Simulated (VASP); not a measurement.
A run of VASP 6.6.1 is set up as follows.

INCAR

```
PREC     = Accurate       # precision mode
ENCUT    = 600            # plane-wave cutoff, eV
EDIFF    = 1E-6           # SCF threshold, eV
ISMEAR   = 0              # smearing method
SIGMA    = 0.01           # smearing width, eV
LREAL    = False          # projectors in reciprocal space
LASPH    = True           # aspherical terms in the spheres
NELM     = 120            # most SCF steps
ALGO     = Normal         # electronic algorithm
ISIF     = 2              # what is computed and relaxed
LWAVE    = False          # write WAVECAR
LCHARG   = False          # write CHGCAR
GGA      = PE             # functional
NBANDS   = 16             # bands
GGA_COMPAT= False
```

KPOINTS

```
regular mesh
0
Gamma
  12 12 6
```

Contents of POSCAR:

```
BN
1.0
    2.6336330085      0.0000000000      0.0000000000
   -1.3168165042      2.2807926492      0.0000000000
    0.0000000000      0.0000000000      4.3606565467
B N
2 2
Direct
    0.6666666667      0.3333333333      0.0000000000
    0.3333333333      0.6666666667      0.5000000000
    0.6666666667      0.3333333333      0.3750000000
    0.3333333333      0.6666666667      0.8750000000
```

Potentials or basis: VASP PAW PBE potentials, release 64 (B, N).

Launch:

```bash
$ cat potpaw_PBE.64/B/POTCAR potpaw_PBE.64/N/POTCAR > POTCAR
$ mpirun -np 1 vasp_std > vasp.out
```

Question: Estimate the band gap on the k mesh.

Answer: 5.35 eV (least direct gap 7.76 eV).

Question: Predict the largest force.

Answer: 0.037 eV/Å.

Forces in eV/Å, atoms in the order of the input:
```
B    0.000  0.000 -0.037
B    0.000  0.000 -0.037
N    0.000  0.000  0.037
N    0.000  0.000  0.037
```

Caveat: the cell stands under tension. PBE gaps usually lie below the measured ones, often by a third to a half.

Timing: the PBE single point behind this (4 atoms in its input) needed 43 s on one MPI rank of Intel Xeon 8481C. The host was shared with other jobs.
